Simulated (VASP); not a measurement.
# Si (Ibca) in VASP: single point with r2SCAN

Aim: the single point of Si with r2SCAN.

All numbers are computed with VASP 6.6.1; they aren't measurements. Logs are shortened: lines on timing, memory, paths and dates and some standing lists are left out, and cuts for length are marked.

## 1. The cell of the first run

The structure is orthorhombic, space group Ibca (No. 73). The conventional cell has a = 6.647 Å, b = 6.813 Å, c = 6.813 Å, α = 90.00°, β = 90.00°, γ = 90.00°. Si (site symmetry 1) has 4 Si at 2.36 to 2.45 Å within 3.1 Å.

## 2. Single point, r2SCAN (strain +0.0250 x Voigt [1, 1, 0, 0, 0, 0])

Contents of POSCAR:

```
Si
1.0
   -3.4067049098      3.4067049098      3.3236145461
    3.4067049098     -3.4067049098      3.3236145461
    3.4067049098      3.4067049098     -3.3236145461
Si
8
Direct
    0.2013996517      0.2013996517      0.2013996517
    0.5000000000      0.0000000000      0.2986003483
    0.2986003483      0.5000000000      0.0000000000
    0.0000000000      0.2986003483      0.5000000000
    0.7986003483      0.7986003483      0.7986003483
    0.5000000000      0.0000000000      0.7013996517
    0.7013996517      0.5000000000      0.0000000000
    0.0000000000      0.7013996517      0.5000000000
```

Contents of INCAR.step1:

```
SYSTEM = Si
PREC     = Accurate       ! precision mode
ENCUT    = 520            ! plane-wave cutoff, eV
ISMEAR   = 0              ! smearing method
SIGMA    = 0.15           ! smearing width, eV
LREAL    = .False.        ! projectors in reciprocal space
LASPH    = .True.         ! aspherical terms in the spheres
NELM     = 100            ! most SCF steps
NBANDS   = 26             ! bands
GGA      = PE             ! functional
ALGO     = Normal         ! electronic algorithm
EDIFF    = 1E-4           ! SCF threshold, eV
LWAVE    = .True.         ! write WAVECAR
LCHARG   = .False.        ! write CHGCAR
```

Contents of INCAR.step2:

```
SYSTEM = Si
PREC     = Accurate       ! precision mode
ENCUT    = 520            ! plane-wave cutoff, eV
EDIFF    = 1E-6           ! SCF threshold, eV
ISMEAR   = 0              ! smearing method
SIGMA    = 0.15           ! smearing width, eV
LREAL    = .False.        ! projectors in reciprocal space
LASPH    = .True.         ! aspherical terms in the spheres
NELM     = 100            ! most SCF steps
ALGO     = Normal         ! electronic algorithm
ISIF     = 2              ! what is computed and relaxed
LWAVE    = .False.        ! write WAVECAR
LCHARG   = .False.        ! write CHGCAR
METAGGA  = R2SCAN         ! meta-GGA
LMIXTAU  = .True.       
NBANDS   = 26             ! bands
ISTART   = 1
```

Contents of KPOINTS:

```
Automatic mesh
0
Gamma
  8 8 8
  0 0 0
```

Potentials or basis: VASP PAW PBE potentials, release 64 (Si).

Started as:

```sh
cat potpaw_PBE.64/Si/POTCAR > POTCAR
cp INCAR.step1 INCAR
mpirun -np 1 vasp_std > vasp.out
cp INCAR.step2 INCAR
mpirun -np 1 vasp_std > vasp.out
```

OUTCAR:

```text
SYSTEM = Si
   PREC = Accurate
   ENCUT = 520
   EDIFF = 1E-6
   ISMEAR = 0
   LREAL = .False.
   LASPH = .True.
   NELM = 100
   ISIF = 2
   METAGGA = R2SCAN
   ISTART = 1

 ion  position               nearest neighbor table
   1  0.201  0.201  0.201-   5 2.36   3 2.41   4 2.44   2 2.45
   2  0.500  0.000  0.299-   6 2.36   4 2.41   3 2.44   1 2.45
   3  0.299  0.500  0.000-   7 2.36   1 2.41   2 2.44   4 2.45
   4  0.000  0.299  0.500-   8 2.36   2 2.41   1 2.44   3 2.45
   5  0.799  0.799  0.799-   1 2.36   7 2.41   8 2.44   6 2.45
   6  0.500  0.000  0.701-   2 2.36   8 2.41   7 2.44   5 2.45
   7  0.701  0.500  0.000-   3 2.36   5 2.41   6 2.44   8 2.45
   8  0.000  0.701  0.500-   4 2.36   6 2.41   5 2.44   7 2.45

  LATTYP: Found a body centered tetragonal cell.
 ALAT       =     6.8134098196
 C/A-ratio  =     0.9756097561

  Lattice vectors:

 A1 = (  -3.4067049098,   3.4067049098,   3.3236145461)
 A2 = (   3.4067049098,  -3.4067049098,   3.3236145461)
 A3 = (   3.4067049098,   3.4067049098,  -3.3236145461)

Analysis of symmetry for initial positions (statically):
=====================================================================
 Subroutine PRICEL returns:
 Original cell was already a primitive cell.

 Routine SETGRP: Setting up the symmetry group for a
 body centered tetragonal supercell.

 Subroutine GETGRP returns: Found  8 space group operations
 (whereof  2 operations were pure point group operations)
 out of a pool of 16 trial point group operations.

The static configuration has the point symmetry S_2 .
 The point group associated with its full space group is D_2h.

Analysis of symmetry for dynamics (positions and initial velocities):
=====================================================================
 Subroutine PRICEL returns:
 Original cell was already a primitive cell.

 Routine SETGRP: Setting up the symmetry group for a
 body centered tetragonal supercell.

 Subroutine GETGRP returns: Found  8 space group operations
 (whereof  2 operations were pure point group operations)
 out of a pool of 16 trial point group operations.

The dynamic configuration has the point symmetry S_2 .
 The point group associated with its full space group is D_2h.

 Subroutine INISYM returns: Found  8 space group operations
 (whereof  2 operations are pure point group operations),
 and found     1 'primitive' translations

----------------------------------------------------------------------------------------

                                     Primitive cell

  volume of cell :     154.2907

  direct lattice vectors                    reciprocal lattice vectors
    -3.406704910  3.406704910  3.323614546     0.000000000  0.146769390  0.150438624
     3.406704910 -3.406704910  3.323614546     0.146769390  0.000000000  0.150438624
     3.406704910  3.406704910 -3.323614546     0.146769390  0.146769390  0.000000000

  length of vectors
     5.853006948  5.853006948  5.853006948     0.210173817  0.210173817  0.207563261

  position of ions in fractional coordinates (direct lattice)
     0.201399652  0.201399652  0.201399652
     0.500000000  0.000000000  0.298600348
     0.298600348  0.500000000  0.000000000
     0.000000000  0.298600348  0.500000000
     0.798600348  0.798600348  0.798600348
     0.500000000  0.000000000  0.701399652
     0.701399652  0.500000000  0.000000000
     0.000000000  0.701399652  0.500000000

  ion indices of the primitive-cell ions
   primitive index   ion index
                 1           1
                 2           2
                 3           3
                 4           4
                 5           5
                 6           6
                 7           7
                 8           8

----------------------------------------------------------------------------------------

 KPOINTS: Automatic mesh

Automatic generation of k-mesh.
 Grid dimensions read from file:
 generate k-points for:    8    8    8

 Generating k-lattice:

  Cartesian coordinates                     Fractional coordinates (reciprocal lattice)
     0.000000000  0.018346174  0.018804828     0.125000000  0.000000000  0.000000000
     0.018346174  0.000000000  0.018804828     0.000000000  0.125000000  0.000000000
     0.018346174  0.018346174  0.000000000     0.000000000  0.000000000  0.125000000

  Length of vectors
     0.026271727  0.026271727  0.025945408

  Shift w.r.t. Gamma in fractional coordinates (k-lattice)
     0.000000000  0.000000000  0.000000000

 Subroutine IBZKPT returns following result:
 ===========================================

 Found     95 irreducible k-points:

 Following reciprocal coordinates:
            Coordinates               Weight
  0.000000  0.000000  0.000000      1.000000
  0.125000  0.000000 -0.000000      4.000000
  0.125000  0.000000 -0.125000      4.000000
  0.250000  0.000000 -0.000000      4.000000
  0.250000  0.000000 -0.250000      4.000000
  0.375000  0.000000 -0.000000      4.000000
[... 16 lines left out ...]
  0.375000  0.250000  0.000000      8.000000
 -0.375000  0.000000 -0.375000      8.000000
 [... further k-points ...]
   k-points           NKPTS =     95   k-points in BZ     NKDIM =     95   number of bands    NBANDS=     26
   number of dos      NEDOS =    301   number of ions     NIONS =      8
   total plane-waves  NPLWV = 110592
   dimension x,y,z NGX =    48 NGY =   48 NGZ =   48
   dimension x,y,z NGXF=    96 NGYF=   96 NGZF=   96
   ions per type =               8
   NGX,Y,Z   is equivalent  to a cutoff of  13.63, 13.63, 13.63 a.u.
   NGXF,Y,Z  is equivalent  to a cutoff of  27.27, 27.27, 27.27 a.u.
 SYSTEM =  Si
   PREC   = accura    normal or accurate (medium, high low for compatibility)
   ISTART =      1    job   : 0-new  1-cont  2-samecut
   ICHARG =      0    charge: 1-file 2-atom 10-const
   ISPIN  =      1    spin polarized calculation?
   LNONCOLLINEAR =      F non collinear calculations
   LSORBIT =      F    spin-orbit coupling
   LASPH  =      T    aspherical Exc in radial PAW
   ENCUT  =  520.0 eV  38.22 Ry    6.18 a.u.  10.88 10.88 10.88*2*pi/ulx,y,z
   NELM   =    100;   NELMIN=  2; NELMDL=  0     # of ELM steps
   EDIFF  = 0.1E-05   stopping-criterion for ELM
   LREAL  =      F    real-space projection
   EDIFFG = 0.1E-04   stopping-criterion for IOM
   NSW    =      0    number of steps for IOM
   IBRION =     -1    ionic relax: 0-MD 1-quasi-New 2-CG
   NFREE  =      0    steps in history (QN), initial steepest desc. (CG)
   ISIF   =      2    stress and relaxation
   ISYM   =      2    0-nonsym 1-usesym 2-fastsym
   POTIM  = 0.5000    time-step for ionic-motion
   TEBEG  =    0.0;   TEEND  =   0.0 temperature during run
   PSTRESS=    0.0 pullay stress
   NELECT =      32.0000    total number of electrons
   NUPDOWN=      -1.0000    fix difference up-down
   EMIN   =  10.00;   EMAX   =-10.00  energy-range for DOS
   EFERMI =   0.00;   METHOD = LEGACY
   ISMEAR =     0;   SIGMA  =   0.15  broadening in eV -4-tet -1-fermi 0-gaus
   EFERMI_NEDOS =   21; number of points for ismear=-14 and -15
   IALGO  =     38    algorithm
   IMIX   =      4    mixing-type and parameters
     AMIX     =   0.40;   BMIX     =  1.00
     AMIX_MAG =   1.60;   BMIX_MAG =  1.00
  volume/ion in A,a.u.               =      19.29       130.15
  Fermi-wavevector in a.u.,A,eV,Ry     =   0.969047  1.831234 12.776585  0.939052
  Thomas-Fermi vector in A             =   2.099067
   LORBIT       =      0    0 simple, 1 ext, 2 COOP (PROOUT), +10 PAW based schemes
   METAGGA = R2SCAN    functional components
   LHFCALC =     F    Hartree Fock is set to
   AEXX    =    0.0000 exact exchange contribution
   IVDW    =     0    specifies the selected vdW correction
   LEPSILON=     F    determine dielectric tensor
   LRPA    =     F    only Hartree local field effects (RPA)
 non-spin polarized calculation
 Gauss-broadening in eV      SIGMA  =   0.15
  energy-cutoff  :      520.00
  volume of cell :      154.29
 maximum number of plane-waves:      4184
 NGX is ok and might be reduce to    48

 number of electron      32.0000000 magnetization

 Free energy of the ion-electron system (eV)
  ---------------------------------------------------
  ext. energy  EPLUGINS =         0.00000000
  ---------------------------------------------------
  free energy    TOTEN  =       -68.54465127 eV

  energy without entropy =      -68.54101206  energy(sigma->0) =      -68.54283166

 E-fermi :   6.5551     XC(G=0): -10.1716

 val. band max:        6.4990106359   @ k =   0.5000   0.5000   0.3750
 cond. band min:       6.5758165066   @ k =   0.5000   0.5000   0.5000
 fundamental gap:      0.0768058707
 Fermi energy:         6.5550722410

 k-point     1 :       0.0000    0.0000    0.0000
  band No.  band energies     occupation
      1      -6.4065      2.00000
      2      -2.1075      2.00000
      3      -1.8778      2.00000
      4      -1.7041      2.00000
      5      -1.6507      2.00000
      6      -0.0975      2.00000
[... 18 lines left out ...]
     25      12.1053      0.00000
     26      12.6666      0.00000

 k-point     2 :       0.1250    0.0000   -0.0000
  band No.  band energies     occupation
      1      -6.3094      2.00000
      2      -2.4064      2.00000
      3      -2.0735      2.00000
      4      -2.0726      2.00000
      5      -1.4837      2.00000
      6      -0.1625      2.00000
[... 18 lines left out ...]
     25      12.0853      0.00000
     26      12.1694      0.00000

 k-point     3 :       0.1250    0.0000   -0.1250
  band No.  band energies     occupation
      1      -6.3093      2.00000
      2      -2.4346      2.00000
      3      -2.1308      2.00000
      4      -1.9430      2.00000
      5      -1.5257      2.00000
      6      -0.2134      2.00000
[... 572 lines left out ...]
 k-point    23 :       0.3750    0.2500    0.0000
  band No.  band energies     occupation
      1      -4.6470      2.00000
      2      -4.5985      2.00000
      3      -3.9721      2.00000
      4      -2.6822      2.00000
      5      -0.5793      2.00000
      6      -0.2828      2.00000
[... 18 lines left out ...]
     25      10.8217      0.00000
     26      11.1226      0.00000

 k-point    24 :      -0.3750    0.0000   -0.3750
  band No.  band energies     occupation
      1      -4.6459      2.00000
      2      -4.5974      2.00000
      3      -3.9765      2.00000
      4      -2.6829      2.00000
      5      -0.5659      2.00000
      6      -0.2524      2.00000
[... 18 lines left out ...]
     25      10.7010      0.00000
     26      11.1309      0.00000

 [... further k-points ...]

------------------------ aborting loop because EDIFF is reached ----------------------------------------

  FORCE on cell =-STRESS in cart. coord.  units (eV):
  Direction    XX          YY          ZZ          XY          YZ          ZX
  --------------------------------------------------------------------------------------
  -------------------------------------------------------------------------------------
  Total       -5.7788242     -5.7354633     -2.1210872      0.0000000      0.0000000      0.0000000
  in kB      -60.0081714    -59.5579053    -22.0256857      0.0000000      0.0000000      0.0000000
  external PRESSURE =     -47.1972541 kB  Pullay stress =       0.0000000 kB

 VOLUME and BASIS-vectors are now :
 -----------------------------------------------------------------------------
  energy-cutoff  :      520.00
  volume of cell :      154.29
      direct lattice vectors                 reciprocal lattice vectors
    -3.406704910  3.406704910  3.323614546     0.000000000  0.146769390  0.150438624
     3.406704910 -3.406704910  3.323614546     0.146769390  0.000000000  0.150438624
     3.406704910  3.406704910 -3.323614546     0.146769390  0.146769390  0.000000000

 POSITION                                       TOTAL-FORCE (eV/Angst)
 -----------------------------------------------------------------------------------
      0.68611      0.68611      0.66937        -0.159778     -0.055753     -0.177454
     -0.68611      2.72060      0.66937         0.159778      0.055753     -0.177454
      0.68611     -0.68611      2.65424        -0.159778      0.055753      0.177454
      2.72060      0.68611     -0.66937         0.159778     -0.055753      0.177454
      2.72060      2.72060      2.65424         0.159778      0.055753      0.177454
      0.68611      4.09281     -0.66937        -0.159778     -0.055753      0.177454
     -0.68611      0.68611      3.99299         0.159778     -0.055753     -0.177454
      4.09281     -0.68611      0.66937        -0.159778      0.055753     -0.177454
 -----------------------------------------------------------------------------------
    total drift:                               -0.000000      0.000000     -0.000000

  FREE ENERGIE OF THE ION-ELECTRON SYSTEM (eV)
  ---------------------------------------------------
  free  energy   TOTEN  =       -68.5446512732 eV

  energy  without entropy=      -68.5410120556  energy(sigma->0) =      -68.54283166
```

It took 27 min on 1 thread of Intel Xeon Platinum 8259CL at 2.50GHz (Skylake/Cascade Lake), shared host; peak memory 0.51 GiB.

What came out:

```yaml
Free_energy: -68.5447 eV
Pressure: -4.7 GPa
Largest_force: 0.245 eV/Å
Band_gap_on_the_k_mesh: 0.04 eV (least direct gap 0.11 eV)
```

Forces on the atoms (eV/Å):
```
Si  -0.160 -0.056 -0.177
Si   0.160  0.056 -0.177
Si  -0.160  0.056  0.177
Si   0.160 -0.056  0.177
Si   0.160  0.056  0.177
Si  -0.160 -0.056  0.177
Si   0.160 -0.056 -0.177
Si  -0.160  0.056 -0.177
```

Stress tensor (GPa, compression positive):
```
-6.00  0.00  0.00
 0.00 -5.96  0.00
 0.00  0.00 -2.20
```

Caveat: the cell differs from its parent crystal (strain +0.0250 x Voigt [1, 1, 0, 0, 0, 0]); the cell stands under tension; the smearing spreads over this small gap; the PAW data sets were made with another functional, which shifts forces and pressure a little.

The gap in the log of VASP goes by the Fermi energy; the results here count the filled bands.